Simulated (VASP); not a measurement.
# Ga13B3As16 (P1) in VASP: settings compared, part 2 of 2

VASP 6.6.1. The steps go on from the part before.

### Step 4. Relaxation of volume and atoms at fixed shape, PBEsol

Contents of INCAR:

```
ALGO = Normal
EDIFF = 1E-6
EDIFFG = -0.03
ENCUT = 600
GGA = PS
IBRION = 2
ISIF = 8
ISMEAR = -1
ISYM = 0
LASPH = True
LCHARG = False
LREAL = Auto
LUSENCCL = False
LWAVE = False
NELM = 80
NSW = 100
PREC = Accurate
SIGMA = 0.05
```

Contents of KPOINTS:

```
Automatic mesh
0
Gamma
  1 1 1
  0.25 0.25 0.25
```

Contents of POSCAR:

```
Ga13B3As16
1.0
   10.9809950000      0.0000000000      0.0000000000
    0.0000000000     10.9809950000      0.0000000000
    0.0000000000      0.0000000000     10.9809950000
Ga B As
26 6 32
Direct
    0.9982850000      0.0000760000      0.0010480000
    0.9996890000      0.0000490000      0.4972230000
    0.0000520000      0.4983630000      0.9994030000
    0.9972230000      0.5010870000      0.4989270000
    0.4996370000      0.9968730000      0.0007890000
    0.4988170000      0.5013680000      0.5037940000
    0.2485880000      0.2495970000      0.9984950000
    0.2511710000      0.2524980000      0.5014390000
    0.2487100000      0.7531920000      0.0025680000
    0.7505480000      0.2510160000      0.0026390000
    0.7494710000      0.2518390000      0.5019820000
    0.7517380000      0.7508080000      0.9983630000
    0.7503140000      0.7470410000      0.4981340000
    0.2537860000      0.9994020000      0.7491320000
    0.2498580000      0.5003170000      0.2474470000
    0.2522190000      0.4992560000      0.7495370000
    0.7473450000      0.0002540000      0.7499970000
    0.7451540000      0.5011320000      0.2479240000
    0.7499050000      0.4991210000      0.7499150000
    0.9961110000      0.2494510000      0.2514260000
    0.0009060000      0.2497600000      0.7515770000
    0.9995050000      0.7498190000      0.2459600000
    0.0021070000      0.7497630000      0.7508380000
    0.4953120000      0.2493540000      0.2499550000
    0.4989450000      0.2490200000      0.7519280000
    0.4995180000      0.7501220000      0.2524620000
    0.5001990000      0.9996330000      0.4986130000
    0.5003820000      0.5005140000      0.9993130000
    0.2518260000      0.7471700000      0.5003650000
    0.2503160000      0.9991060000      0.2478920000
    0.7512190000      0.9991060000      0.2508700000
    0.5031570000      0.7481940000      0.7522970000
    0.1239190000      0.1250810000      0.1235380000
    0.1256520000      0.1282290000      0.6263510000
    0.1262310000      0.6266610000      0.1259260000
    0.1262050000      0.6254770000      0.6256470000
    0.6220870000      0.1222970000      0.1250890000
    0.6254380000      0.1238880000      0.6274480000
    0.6244330000      0.6220080000      0.1245130000
    0.6273980000      0.6246220000      0.6268900000
    0.3784430000      0.3758640000      0.1257930000
    0.3713380000      0.3738670000      0.6242400000
    0.3773840000      0.8730220000      0.1251420000
    0.3719810000      0.8758070000      0.6231240000
    0.8749400000      0.3731950000      0.1245370000
    0.8748430000      0.3773550000      0.6226380000
    0.8761810000      0.8713690000      0.1232780000
    0.8721560000      0.8746310000      0.6267080000
    0.3779220000      0.1238540000      0.3770260000
    0.3731740000      0.1254000000      0.8758940000
    0.3760190000      0.6267410000      0.3759740000
    0.3713260000      0.6232820000      0.8730950000
    0.8764120000      0.1216500000      0.3730890000
    0.8751960000      0.1232970000      0.8761470000
    0.8761720000      0.6221280000      0.3738920000
    0.8736500000      0.6241880000      0.8753690000
    0.1257010000      0.3758500000      0.3728480000
    0.1232510000      0.3762790000      0.8763610000
    0.1254330000      0.8761520000      0.3770610000
    0.1220660000      0.8746370000      0.8764990000
    0.6228030000      0.3762900000      0.3722250000
    0.6258100000      0.3756290000      0.8777630000
    0.6262370000      0.8727120000      0.3743370000
    0.6245180000      0.8746750000      0.8781300000
```

On the command line:

```
cat potpaw_PBE.64/Ga_d/POTCAR potpaw_PBE.64/B/POTCAR potpaw_PBE.64/As/POTCAR > POTCAR
mpirun -np 1 vasp_std > vasp.out
```

Run time: 65 min. Hardware: 1 × NVIDIA H100 80GB with 1 thread of AMD EPYC 7R13 (Zen 3), shared host; peak memory 2.8 GiB.

The run converged. Its results:

```
Free energy                           : -304.7397 eV
Relaxed volume                        : 20.75 Å³/atom
Relaxed cell                          : a = 10.992 Å, b = 10.992 Å, c = 10.992 Å, α = 90.00°, β = 90.00°, γ = 90.00°
Space group after relaxing (to 0.1 Å) : P1 (No. 1)
Energy gained by relaxing             : 120.2 meV/atom
Ionic steps                           : 18
Pressure after relaxing               : 0.0 GPa
Largest force after relaxing          : 0.026 eV/Å
Band gap on the k mesh                : 1.08 eV
```

Forces on the atoms (eV/Å):
```
Ga  -0.004  0.006  0.005
Ga   0.000  0.000 -0.003
Ga   0.004  0.001 -0.005
Ga  -0.003 -0.004 -0.003
Ga   0.003  0.003  0.002
Ga   0.004 -0.006 -0.001
Ga  -0.001 -0.005  0.004
Ga  -0.010 -0.015  0.006
Ga  -0.003  0.000  0.006
Ga  -0.011  0.001  0.006
Ga   0.003  0.013 -0.001
Ga   0.005  0.003 -0.009
Ga   0.000 -0.001  0.004
Ga   0.005  0.013  0.000
Ga  -0.009  0.011  0.001
Ga   0.005  0.000  0.001
Ga   0.008 -0.003 -0.008
Ga   0.003 -0.004 -0.011
Ga  -0.004  0.011  0.002
Ga   0.002 -0.010  0.015
Ga  -0.012  0.008  0.008
Ga  -0.005  0.002  0.005
Ga   0.011  0.006 -0.005
Ga   0.003  0.008 -0.007
Ga   0.000  0.001  0.001
Ga   0.011 -0.019 -0.008
B   -0.001 -0.003  0.002
B    0.005  0.001 -0.008
B   -0.008 -0.009 -0.007
B    0.001 -0.002 -0.007
B   -0.005  0.009  0.008
B    0.000 -0.006  0.006
As   0.003 -0.004  0.005
As  -0.001  0.009 -0.010
As  -0.009  0.008  0.005
As   0.008 -0.005  0.008
As  -0.007  0.011  0.004
As  -0.003 -0.002 -0.003
As   0.014 -0.016 -0.013
As  -0.009  0.001  0.017
As   0.003  0.006 -0.004
As   0.001 -0.003  0.002
As   0.015 -0.020 -0.006
As  -0.003  0.018 -0.002
As   0.012 -0.017 -0.010
As  -0.009  0.007  0.004
As  -0.004  0.002  0.007
As  -0.005  0.000 -0.001
As  -0.001 -0.008 -0.004
As  -0.004  0.006 -0.006
As   0.003  0.001 -0.009
As  -0.012 -0.016 -0.010
As  -0.001 -0.003 -0.008
As   0.002 -0.003  0.014
As   0.012 -0.006  0.013
As   0.007 -0.004 -0.003
As  -0.002 -0.001  0.003
As  -0.008  0.006  0.002
As  -0.001  0.007  0.003
As  -0.008  0.007  0.024
As   0.002 -0.007 -0.008
As   0.006  0.011 -0.002
As   0.003  0.006  0.001
As  -0.003 -0.001 -0.010
```

Stress tensor (GPa, compression positive):
```
 0.07 -0.04 -0.05
-0.04  0.05  0.14
-0.05  0.14 -0.22
```

Step by step:
| step | energy change (eV) | largest force (eV/Å) | pressure (GPa) | volume (Å³) |
| --- | --- | --- | --- | --- |
| 1 | 0.0000 | 3.1623 | 2.15 | 1324.11 |
| 2 | -4.4142 | 1.5715 | -1.98 | 1378.09 |
| 3 | -4.8728 | 1.0975 | -3.32 | 1402.22 |
| 4 | -6.7719 | 1.0560 | 0.22 | 1329.15 |
| 5 | -6.7821 | 1.0619 | 0.52 | 1323.78 |
| 6 | -7.3600 | 0.4755 | 0.25 | 1325.17 |
| 7 | -7.4545 | 0.6284 | 0.15 | 1326.00 |
| 8 | -7.6164 | 0.2134 | -0.20 | 1331.09 |
| 9 | -7.6295 | 0.1861 | -0.31 | 1332.98 |
| 10 | -7.6637 | 0.1100 | 0.22 | 1323.83 |
| 11 | -7.6637 | 0.1090 | 0.25 | 1323.45 |
| 12 | -7.6784 | 0.0882 | -0.02 | 1327.90 |
| 13 | -7.6786 | 0.0955 | -0.05 | 1328.37 |
| 14 | -7.6849 | 0.0540 | -0.03 | 1328.14 |
| 15 | -7.6863 | 0.0709 | -0.01 | 1328.00 |
| 16 | -7.6890 | 0.0388 | 0.03 | 1327.37 |
| 17 | -7.6895 | 0.0455 | 0.03 | 1327.07 |
| 18 | -7.6914 | 0.0262 | -0.03 | 1328.09 |

Final structure:
```
Ga B As
1.0
    10.99198    0.00000    0.00000
     0.00000   10.99198    0.00000
     0.00000    0.00000   10.99198
Ga B As
26 6 32
Cartesian
  10.9770 0.0038 0.1409
  0.0484 10.9394 5.3985
  0.0023 5.4947 10.9911
  0.0610 5.5573 5.4852
  5.4852 10.9247 0.0575
  5.4416 5.5922 5.5575
  2.8044 2.7442 0.0764
  2.7904 2.6318 5.4458
  2.8336 8.2590 0.0018
  8.1871 2.7404 0.0578
  8.1717 2.6470 5.4483
  8.1376 8.2573 10.9820
  8.1580 8.3297 5.5036
  2.8267 10.9085 8.1540
  2.7948 5.5570 2.7424
  2.8314 5.5921 8.2273
  8.1230 10.9360 8.1794
  8.1862 5.4849 2.6953
  8.1603 5.5395 8.3023
  0.0126 2.6194 2.7607
  10.9600 2.7549 8.2527
  0.0356 8.3482 2.8143
  0.0820 8.2496 8.1912
  5.4908 2.6690 2.7318
  5.4904 2.7332 8.2435
  5.4618 8.3077 2.7709
  5.4712 10.8791 5.4062
  5.5032 5.5605 10.9257
  2.8932 8.3370 5.4764
  2.8421 10.9023 2.8849
  8.1690 10.9892 2.8116
  5.4744 8.2222 8.1952
  1.6110 1.1848 1.6240
  1.3493 1.3508 6.8614
  1.3601 6.9162 1.3615
  1.6076 7.0931 6.6880
  7.0081 1.1897 1.5123
  6.6404 1.1924 6.6848
  6.6767 6.7569 1.2412
  6.7301 7.0384 7.0106
  4.2937 4.3105 1.2258
  4.1056 4.0871 6.8461
  3.9741 9.7486 1.5418
  4.2767 9.4687 6.7190
  9.6548 4.0808 1.3897
  9.5557 4.1341 6.8517
  9.3853 9.7401 1.5763
  9.6482 9.6217 6.8520
  4.1409 1.0628 4.1313
  4.1355 1.3384 9.6327
  4.0120 7.0448 4.2605
  4.3861 6.9193 9.5990
  9.4666 1.1845 3.9792
  9.5455 1.3493 9.6206
  9.5590 6.9088 4.1175
  9.6458 6.9137 9.6147
  1.4052 4.0762 4.0945
  1.4107 4.1350 9.6142
  1.7067 9.6119 4.1650
  1.3885 9.6310 9.6406
  6.8002 4.1506 4.1483
  6.7149 4.2377 9.7776
  6.8585 9.8489 4.1018
  6.6487 9.4655 9.4527
```

Levels at points of the mesh, in eV from the valence-band top:
```csv
k point,band 256,band 257,band 258,band 259,band 260,band 261
"(0.25, 0.25, 0.25)",-0.49,-0.08,0.00,1.11,1.48,1.57
```

Caveat: the PAW data sets were made with another functional, which shifts forces and pressure a little; a shifted mesh leaves out Γ, where band edges can lie. A k mesh can miss the band edges.

### Step 5. Overview

| task | level | cell | cutoff (eV) | gap on the mesh (eV) | pressure (GPa) | largest force (eV/Å) |
| --- | --- | --- | --- | --- | --- | --- |
| single point | PBEsol | a = 10.981 Å, 64 atoms, atomic positions A | 520 | 1.08 | 0.2 | 0.18 |
| single point | r2SCAN | a = 10.981 Å, 64 atoms, atomic positions A | 520 | 1.43 | 0.7 | 0.28 |
| relaxation of volume and atoms at fixed shape | PBEsol | relaxed from a = 10.981 Å, 64 atoms, atomic positions B | 600 | 1.08 | 0.0 | 0.03 |

Alike in all rows: potentials or basis VASP PAW PBE potentials, release 64 (Ga_d, B, As); no spin polarisation; k mesh 1 × 1 × 1, shifted; smearing fermi-dirac 0.05 eV.

Caveats: the PAW data sets were made with another functional, which shifts forces and pressure a little; a shifted mesh leaves out Γ, where band edges can lie.

Total energies depend on the potentials used, so only differences within one code and one set of settings carry meaning.
